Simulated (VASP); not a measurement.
# Sn3S5 (R-3m) in VASP: single point with PBE

Aim: the single point of Sn3S5 with PBE.

Program: VASP 6.6.1. These are calculated values, not measurements. Logs are shortened: lines on timing, memory, paths and dates and some standing lists are left out, and cuts for length are marked.

### 1 The cell of the first run

The structure is trigonal, space group R-3m (No. 166). The conventional cell has a = 6.328 Å, b = 6.328 Å, c = 22.909 Å, α = 90.00°, β = 90.00°, γ = 120.00°. Sn (site symmetry -3m) has 12 S at 3.16 to 3.97 Å and 6 Sn at 4.14 Å within 4.2 Å. Within 3.8 Å of Sn (site symmetry 3m) lie 7 S at 2.67 to 3.67 Å and 1 Sn at 3.75 Å. S (site symmetry 2/m) has 6 S at 2.40 to 3.16 Å and 4 Sn at 2.67 to 3.16 Å within 3.2 Å. Within 3.2 Å of S (site symmetry 3m) lie 3 S at 2.40 Å.

The cell was generated, and may not be a known phase.

### 2 Single point, PBE

INCAR reads:

```
SYSTEM = Sn3S5
PREC     = Accurate       ! precision mode
ENCUT    = 500            ! plane-wave cutoff, eV
EDIFF    = 1E-6           ! SCF threshold, eV
ISMEAR   = 0              ! smearing method
SIGMA    = 0.2            ! smearing width, eV
LREAL    = .FALSE.        ! projectors in reciprocal space
LASPH    = .TRUE.         ! aspherical terms in the spheres
NELM     = 120            ! most SCF steps
ALGO     = Normal         ! electronic algorithm
ISIF     = 2              ! what is computed and relaxed
LWAVE    = .FALSE.        ! write WAVECAR
LCHARG   = .TRUE.         ! write CHGCAR
GGA      = PE             ! functional
LELF     = .TRUE.         ! ELF
LVHAR    = .TRUE.       
NBANDS   = 46             ! bands
GGA_COMPAT= .FALSE.
```

KPOINTS reads:

```
Automatic mesh
0
G
  3 3 3
  0 0 0
```

POSCAR reads:

```
Sn3S5
1.0
    3.1641479623      1.8268216754      7.6361668406
   -3.1641479623      1.8268216754      7.6361668406
    0.0000000000     -3.6536433581      7.6361668388
Sn S
3 5
Direct
    0.0000000000      0.0000000000      0.0000000000
    0.5819324324      0.5819324324      0.5819324324
    0.4180675676      0.4180675676      0.4180675676
    0.5000000000      0.5000000000      0.0000000000
    0.0000000000      0.5000000000      0.5000000000
    0.5000000000      0.0000000000      0.5000000000
    0.2651088053      0.2651088053      0.2651088053
    0.7348911947      0.7348911947      0.7348911947
```

Potentials or basis: VASP PAW PBE potentials, release 64 (Sn_d, S).

Command:

```bash
> cat potpaw_PBE.64/Sn_d/POTCAR potpaw_PBE.64/S/POTCAR > POTCAR
> mpirun -np 1 vasp_std > vasp.out
```

OUTCAR:

```text
SYSTEM = Sn3S5
   PREC = Accurate
   ENCUT = 500
   EDIFF = 1E-6
   ISMEAR = 0
   LREAL = .FALSE.
   LASPH = .TRUE.
   NELM = 120
   ISIF = 2
   GGA = PE

 ion  position               nearest neighbor table
   1  0.000  0.000  0.000-   4 3.16   4 3.16   5 3.16   5 3.16   6 3.16   6 3.16
   2  0.582  0.582  0.582-   5 2.67   6 2.67   4 2.67   3 3.75
   3  0.418  0.418  0.418-   5 2.67   6 2.67   4 2.67   2 3.75
   4  0.500  0.500  0.000-   7 2.40   8 2.40   2 2.67   3 2.67   1 3.16   1 3.16
   5  0.000  0.500  0.500-   7 2.40   8 2.40   2 2.67   3 2.67   1 3.16   1 3.16
   6  0.500  0.000  0.500-   7 2.40   8 2.40   2 2.67   3 2.67   1 3.16   1 3.16
   7  0.265  0.265  0.265-   5 2.40   6 2.40   4 2.40
   8  0.735  0.735  0.735-   5 2.40   6 2.40   4 2.40

  LATTYP: Found a trigonal (rhomboedric) cell.
 ALAT       =     8.4652320570
 COS(alpha) =     0.7205746346

  Lattice vectors:

 A1 = (   3.1641479623,   1.8268216754,   7.6361668406)
 A2 = (  -3.1641479623,   1.8268216754,   7.6361668406)
 A3 = (   0.0000000000,  -3.6536433581,   7.6361668388)

Analysis of symmetry for initial positions (statically):
=====================================================================
 Subroutine PRICEL returns:
 Original cell was already a primitive cell.

 Routine SETGRP: Setting up the symmetry group for a
 trigonal (rhombohedral) supercell.

 Subroutine GETGRP returns: Found 12 space group operations
 (whereof 12 operations were pure point group operations)
 out of a pool of 12 trial point group operations.

The static configuration has the point symmetry D_3d.

Analysis of symmetry for dynamics (positions and initial velocities):
=====================================================================
 Subroutine PRICEL returns:
 Original cell was already a primitive cell.

 Routine SETGRP: Setting up the symmetry group for a
 trigonal (rhombohedral) supercell.

 Subroutine GETGRP returns: Found 12 space group operations
 (whereof 12 operations were pure point group operations)
 out of a pool of 12 trial point group operations.

The dynamic configuration has the point symmetry D_3d.

 Subroutine INISYM returns: Found 12 space group operations
 (whereof 12 operations are pure point group operations),
 and found     1 'primitive' translations

----------------------------------------------------------------------------------------

                                     Primitive cell

  volume of cell :     264.8376

[... 88 lines left out ...]
   ISYM   =      2    0-nonsym 1-usesym 2-fastsym
   POTIM  = 0.5000    time-step for ionic-motion
   TEBEG  =    0.0;   TEEND  =   0.0 temperature during run
   PSTRESS=    0.0 pullay stress
   NELECT =      72.0000    total number of electrons
   NUPDOWN=      -1.0000    fix difference up-down
   EMIN   =  10.00;   EMAX   =-10.00  energy-range for DOS
   EFERMI =   0.00;   METHOD = LEGACY
   ISMEAR =     0;   SIGMA  =   0.20  broadening in eV -4-tet -1-fermi 0-gaus
   EFERMI_NEDOS =   21; number of points for ismear=-14 and -15
   IALGO  =     38    algorithm
   IMIX   =      4    mixing-type and parameters
     AMIX     =   0.40;   BMIX     =  1.00
     AMIX_MAG =   1.60;   BMIX_MAG =  1.00
  volume/ion in A,a.u.               =      33.10       223.40
  Fermi-wavevector in a.u.,A,eV,Ry     =   1.060537  2.004124 15.302997  1.124739
  Thomas-Fermi vector in A             =   2.195921
   LORBIT       =      0    0 simple, 1 ext, 2 COOP (PROOUT), +10 PAW based schemes
   GGA     = PE    functional components
   LHFCALC =     F    Hartree Fock is set to
   AEXX    =    0.0000 exact exchange contribution
   IVDW    =     0    specifies the selected vdW correction
   LEPSILON=     F    determine dielectric tensor
   LRPA    =     F    only Hartree local field effects (RPA)
 non-spin polarized calculation
 Gauss-broadening in eV      SIGMA  =   0.20
  energy-cutoff  :      500.00
  volume of cell :      264.84
 maximum number of plane-waves:      6759
 NGX is ok and might be reduce to    64

 number of electron      71.9999997 magnetization

 Free energy of the ion-electron system (eV)
  ---------------------------------------------------
  ext. energy  EPLUGINS =         0.00000000
  ---------------------------------------------------
  free energy    TOTEN  =       -29.81186882 eV

  energy without entropy =      -29.76063853  energy(sigma->0) =      -29.78625368

 E-fermi :   3.5543     XC(G=0):  -7.8099

 val. band max:        3.5246144948   @ k =   0.0000   0.0000   0.0000
 cond. band min:       3.5927191629   @ k =   0.3333   0.3333   0.3333
 fundamental gap:      0.0681046681
 Fermi energy:         3.5542529106

 k-point     1 :       0.0000    0.0000    0.0000
  band No.  band energies     occupation
      1     -18.8316      2.00000
      2     -18.8316      2.00000
      3     -18.8281      2.00000
      4     -18.8281      2.00000
      5     -18.7768      2.00000
      6     -18.7768      2.00000
[... 283 lines left out ...]
     45       6.5910      0.00000
     46       6.8540      0.00000

------------------------ aborting loop because EDIFF is reached ----------------------------------------

  FORCE on cell =-STRESS in cart. coord.  units (eV):
  Direction    XX          YY          ZZ          XY          YZ          ZX
  --------------------------------------------------------------------------------------
  -------------------------------------------------------------------------------------
  Total       -0.1060707     -0.1060707      0.5524068     -0.0000000     -0.0000000      0.0000000
  in kB       -0.6416916     -0.6416916      3.3418732     -0.0000000     -0.0000000      0.0000000
  external PRESSURE =       0.6861633 kB  Pullay stress =       0.0000000 kB

 VOLUME and BASIS-vectors are now :
 -----------------------------------------------------------------------------
  energy-cutoff  :      500.00
  volume of cell :      264.84
      direct lattice vectors                 reciprocal lattice vectors
     3.164147962  1.826821675  7.636166841     0.158020423  0.091233134  0.043651919
    -3.164147962  1.826821675  7.636166841    -0.158020423  0.091233134  0.043651919
     0.000000000 -3.653643358  7.636166839     0.000000000 -0.182466268  0.043651919

 POSITION                                       TOTAL-FORCE (eV/Angst)
 -----------------------------------------------------------------------------------
      0.00000      0.00000      0.00000        -0.000000     -0.000000     -0.000000
      0.00000     -0.00000     13.33120        -0.000000      0.000000     -0.049068
      0.00000     -0.00000      9.57730        -0.000000     -0.000000      0.049068
      0.00000      1.82682      7.63617         0.000000     -0.000000      0.000000
     -1.58207     -0.91341      7.63617        -0.000000     -0.000000     -0.000000
      1.58207     -0.91341      7.63617        -0.000000     -0.000000     -0.000000
      0.00000     -0.00000      6.07325        -0.000000      0.000000     -0.009989
      0.00000     -0.00000     16.83526        -0.000000     -0.000000      0.009989
 -----------------------------------------------------------------------------------
    total drift:                               -0.000000     -0.000000      0.000000

  FREE ENERGIE OF THE ION-ELECTRON SYSTEM (eV)
  ---------------------------------------------------
  free  energy   TOTEN  =       -29.8118688234 eV

  energy  without entropy=      -29.7606385337  energy(sigma->0) =      -29.78625368
```

stdout:

```text
POSCAR found type information on POSCAR SnS
 POSCAR found :  2 types and       8 ions
 scaLAPACK will be used
 LDA part: xc-table for (Slater+PW92), standard interpolation
 POSCAR, INCAR and KPOINTS ok, starting setup
 FFT: planning ... GRIDC
 FFT: planning ... GRID_SOFT
 FFT: planning ... GRID
 WAVECAR not read
 entering main loop
```

Run time: 2.7 min. Hardware: 1 thread of Intel Xeon 8481C, shared host; peak memory 0.52 GiB.

Results:

* Free energy: -29.8119 eV
* Pressure: 0.1 GPa
* Largest force: 0.049 eV/Å
* Band gap on the k mesh: zero (filled and empty bands touch)

Forces in eV/Å, atoms in the order of the input:
```
Sn   0.000  0.000  0.000
Sn   0.000  0.000 -0.049
Sn   0.000  0.000  0.049
S    0.000  0.000  0.000
S    0.000  0.000  0.000
S    0.000  0.000  0.000
S    0.000  0.000 -0.010
S    0.000  0.000  0.010
```

Stress tensor (GPa, compression positive):
```
-0.06  0.00  0.00
 0.00 -0.06  0.00
 0.00  0.00  0.33
```

Caveat: the k points lie up to 0.39 Å⁻¹ apart; semilocal functionals underestimate gaps, and a narrow one can read as zero; spin-orbit coupling is left out, which moves the levels of the heavy elements.

The gap in the log of VASP goes by the Fermi energy; the results here count the filled bands.